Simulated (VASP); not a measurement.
# ZrIn2Se2S2 (an interface model) in VASP: single point with revPBE+D3(BJ)

Aim: the single point of ZrIn2Se2S2 (an interface model) with revPBE+D3(BJ).

Everything below comes from runs of VASP 6.6.1. Logs are shortened: lines on timing, memory, paths and dates and some standing lists are left out, and cuts for length are marked.

## Step 1: The cell of the first run

The cell holds layers of an interface, 7 atoms: a = 3.804 Å, b = 3.804 Å, c = 26.560 Å, α = 90.00°, β = 90.00°, γ = 120.00°.

## Step 2: Single point, revPBE+D3(BJ)

Input file INCAR:

```
ALGO = Normal
DIPOL = 0.5 0.5 0.501
EDIFF = 1E-6
ENCUT = 400
GGA = RE
GGA_COMPAT = False
IDIPOL = 3
ISIF = 2
ISMEAR = 0
IVDW = 12
LASPH = True
LCHARG = False
LDIPOL = True
LREAL = False
LWAVE = False
NBANDS = 40
NELM = 120
NELMDL = -8
PREC = Accurate
SIGMA = 0.04
```

Input file KPOINTS:

```
k-points
0
Gamma
  12 12 1
```

Input file POSCAR:

```
ZrIn2Se2S2
1.0
    3.8035657560      0.0000000000      0.0000000000
   -1.9017828780      3.2939845697      0.0000000000
    0.0000000000      0.0000000000     26.5600000000
Se Zr S In
2 1 2 2
Direct
    0.3333333333      0.6666666667      0.2926428720
    0.6666666667      0.3333333333      0.4109173573
    0.0000000000      0.0000000000      0.3519872635
    0.3333333333      0.6666666667      0.5133116585
    0.3333333333      0.6666666667      0.7114002388
    0.0000000000      0.0000000000      0.5596270153
    0.0000000000      0.0000000000      0.6646316670
```

Potentials or basis: VASP PAW PBE potentials, release 64 (Se, Zr_sv, S, In_d).

The run is started by

```bash
> cat potpaw_PBE.64/Se/POTCAR potpaw_PBE.64/Zr_sv/POTCAR potpaw_PBE.64/S/POTCAR potpaw_PBE.64/In_d/POTCAR > POTCAR
> mpirun -np 1 vasp_std > vasp.out
```

OUTCAR:

```text
EDIFF = 1E-6
   ENCUT = 400
   GGA = RE
   ISIF = 2
   ISMEAR = 0
   IVDW = 12
   LASPH = True
   LREAL = False
   NELM = 120
   NELMDL = -8
   PREC = Accurate
 IVDW          = 12

 ion  position               nearest neighbor table
   1  0.333  0.667  0.293-   3 2.70   3 2.70   3 2.70
   2  0.667  0.333  0.411-   3 2.70   3 2.70   3 2.70
   3  0.000  0.000  0.352-   2 2.70   2 2.70   2 2.70   1 2.70   1 2.70   1 2.70
   4  0.333  0.667  0.513-   6 2.52   6 2.52   6 2.52
   5  0.333  0.667  0.711-   7 2.52   7 2.52   7 2.52
   6  0.000  0.000  0.560-   4 2.52   4 2.52   4 2.52   7 2.79
   7  0.000  0.000  0.665-   5 2.52   5 2.52   5 2.52   6 2.79

  LATTYP: Found a hexagonal cell.
 ALAT       =     3.8035657560
 C/A-ratio  =     6.9829212123

  Lattice vectors:

 A1 = (   3.8035657560,   0.0000000000,   0.0000000000)
 A2 = (  -1.9017828780,   3.2939845697,   0.0000000000)
 A3 = (   0.0000000000,   0.0000000000,  26.5600000000)

Analysis of symmetry for initial positions (statically):
=====================================================================
 Subroutine PRICEL returns:
 Original cell was already a primitive cell.

 Routine SETGRP: Setting up the symmetry group for a
 hexagonal supercell.

 Subroutine GETGRP returns: Found  6 space group operations
 (whereof  6 operations were pure point group operations)
 out of a pool of 24 trial point group operations.

The static configuration has the point symmetry C_3v.

Analysis of symmetry for dynamics (positions and initial velocities):
=====================================================================
 Subroutine PRICEL returns:
 Original cell was already a primitive cell.

 Routine SETGRP: Setting up the symmetry group for a
 hexagonal supercell.

 Subroutine GETGRP returns: Found  6 space group operations
 (whereof  6 operations were pure point group operations)
 out of a pool of 24 trial point group operations.

The dynamic configuration has the point symmetry C_3v.

 Subroutine INISYM returns: Found  6 space group operations
 (whereof  6 operations are pure point group operations),
 and found     1 'primitive' translations

----------------------------------------------------------------------------------------

                                     Primitive cell

  volume of cell :     332.7672
[... 101 lines left out ...]
   POTIM  = 0.5000    time-step for ionic-motion
   TEBEG  =    0.0;   TEEND  =   0.0 temperature during run
   PSTRESS=    0.0 pullay stress
   NELECT =      62.0000    total number of electrons
   NUPDOWN=      -1.0000    fix difference up-down
   EMIN   =  10.00;   EMAX   =-10.00  energy-range for DOS
   EFERMI =   0.00;   METHOD = LEGACY
   ISMEAR =     0;   SIGMA  =   0.04  broadening in eV -4-tet -1-fermi 0-gaus
   EFERMI_NEDOS =   21; number of points for ismear=-14 and -15
   IALGO  =     38    algorithm
   IMIX   =      4    mixing-type and parameters
     AMIX     =   0.40;   BMIX     =  1.00
     AMIX_MAG =   1.60;   BMIX_MAG =  1.00
  volume/ion in A,a.u.               =      47.54       320.80
  Fermi-wavevector in a.u.,A,eV,Ry     =   0.935029  1.766949 11.895298  0.874280
  Thomas-Fermi vector in A             =   2.061895
   LORBIT       =      0    0 simple, 1 ext, 2 COOP (PROOUT), +10 PAW based schemes
   GGA     = RE    functional components
   LHFCALC =     F    Hartree Fock is set to
   AEXX    =    0.0000 exact exchange contribution
   IVDW    =    12    specifies the selected vdW correction
   LEPSILON=     F    determine dielectric tensor
   LRPA    =     F    only Hartree local field effects (RPA)
 non-spin polarized calculation
 Gauss-broadening in eV      SIGMA  =   0.04
  energy-cutoff  :      400.00
  volume of cell :      332.77
 maximum number of plane-waves:      6068
 NGX is ok and might be reduce to    28
   NGX = 13   NGY = 13   NGZ = 87

 dipolmoment           0.000000      0.000000     -0.000324 electrons x Angstroem

 number of electron      62.0000017 magnetization

 dipolmoment           0.000000      0.000000      0.002989 electrons x Angstroem

 Free energy of the ion-electron system (eV)
  ---------------------------------------------------
  ext. energy  EPLUGINS =         0.00000000
  ---------------------------------------------------
  free energy    TOTEN  =       -32.88543495 eV

  energy without entropy =      -32.88543495  energy(sigma->0) =      -32.88543495

 E-fermi :   0.1189     XC(G=0):  -5.3329

 val. band max:       -0.1078694726   @ k =   0.0000   0.0000   0.0000
 cond. band min:       0.4632551037   @ k =   0.5000   0.0000   0.0000
 fundamental gap:      0.5711245764
 Fermi energy:         0.1188784685

 k-point     1 :       0.0000    0.0000    0.0000
  band No.  band energies     occupation
      1     -49.5222      2.00000
      2     -27.5594      2.00000
      3     -27.4518      2.00000
      4     -27.4518      2.00000
      5     -14.7383      2.00000
      6     -14.5531      2.00000
[... 806 lines left out ...]
     39       4.5329      0.00000
     40       4.6120      0.00000

------------------------ aborting loop because EDIFF is reached ----------------------------------------

 vacuum level on the upper side and lower side of the slab       (xc-potential included)        -0.175        -0.185

 Edisp (eV)   -3.87842

 E8    (eV) :    -2.7711

  FORCE on cell =-STRESS in cart. coord.  units (eV):
  Direction    XX          YY          ZZ          XY          YZ          ZX
  --------------------------------------------------------------------------------------
  -------------------------------------------------------------------------------------
  Total      -0.23760    -0.23760    -0.06657     0.00000     0.00000     0.00000
  in kB      -1.14396    -1.14396    -0.32053     0.00000     0.00000     0.00000
  external pressure =       -0.87 kB  Pullay stress =        0.00 kB

 VOLUME and BASIS-vectors are now :
 -----------------------------------------------------------------------------
  energy-cutoff  :      400.00
  volume of cell :      332.77
      direct lattice vectors                 reciprocal lattice vectors
     3.803565756  0.000000000  0.000000000     0.262911190  0.151791846  0.000000000
    -1.901782878  3.293984570  0.000000000     0.000000000  0.303583693  0.000000000
     0.000000000  0.000000000 26.560000000     0.000000000  0.000000000  0.037650602

 POSITION                                       TOTAL-FORCE (eV/Angst)
 -----------------------------------------------------------------------------------
     -0.00000      2.19599      7.77259         0.000000      0.000000     -0.014788
      1.90178      1.09799     10.91397         0.000000      0.000000      0.014547
      0.00000      0.00000      9.34878         0.000000      0.000000     -0.000500
     -0.00000      2.19599     13.63356         0.000000     -0.000000      0.001618
     -0.00000      2.19599     18.89479        -0.000000     -0.000000     -0.001566
      0.00000      0.00000     14.86369        -0.000000      0.000000     -0.000530
      0.00000      0.00000     17.65262        -0.000000      0.000000      0.001220
 -----------------------------------------------------------------------------------
    total drift:                                0.000000     -0.000000      0.000068

  FREE ENERGIE OF THE ION-ELECTRON SYSTEM (eV)
  ---------------------------------------------------
  free  energy   TOTEN  =       -36.7638569297 eV

  energy  without entropy=      -36.7638569297  energy(sigma->0) =      -36.76385693

 vacuum level on the upper side and lower side of the slab         5.419         5.421
```

stdout:

```text
POSCAR found type information on POSCAR SeZrS In
 POSCAR found :  4 types and       7 ions
 scaLAPACK will be used
 -----------------------------------------------------------------------------
|                                                                             |
|                                                                             |
|     You enforced a specific xc type in the INCAR file but a different       |
|     I HOPE YOU KNOW WHAT YOU ARE DOING!                                     |
|                                                                             |
 -----------------------------------------------------------------------------

 LDA part: xc-table for (Slater+PW92), standard interpolation
 POSCAR, INCAR and KPOINTS ok, starting setup
 FFT: planning ... GRIDC
 FFT: planning ... GRID_SOFT
 FFT: planning ... GRID
 WAVECAR not read
 entering main loop
```

Wall time 6.9 min (1 thread of Intel Xeon 8481C, shared host); peak memory 0.46 GiB.

Results:

```yaml
Free_energy: -36.7639 eV
Largest_force: 0.015 eV/Å
Band_gap_on_the_k_mesh: 0.57 eV (least direct gap 1.19 eV)
Dispersion_energy_per_atom: -0.554 eV
```

Forces in eV/Å, atoms in the order of the input:
```
Se   0.000  0.000 -0.015
Se   0.000  0.000  0.015
Zr   0.000  0.000 -0.001
S    0.000  0.000  0.002
S    0.000  0.000 -0.002
In   0.000  0.000 -0.001
In   0.000  0.000  0.001
```

Caveat: the PAW data sets were made with another functional, which shifts forces and pressure a little; spin-orbit coupling is left out, which moves the levels of the heavy elements.
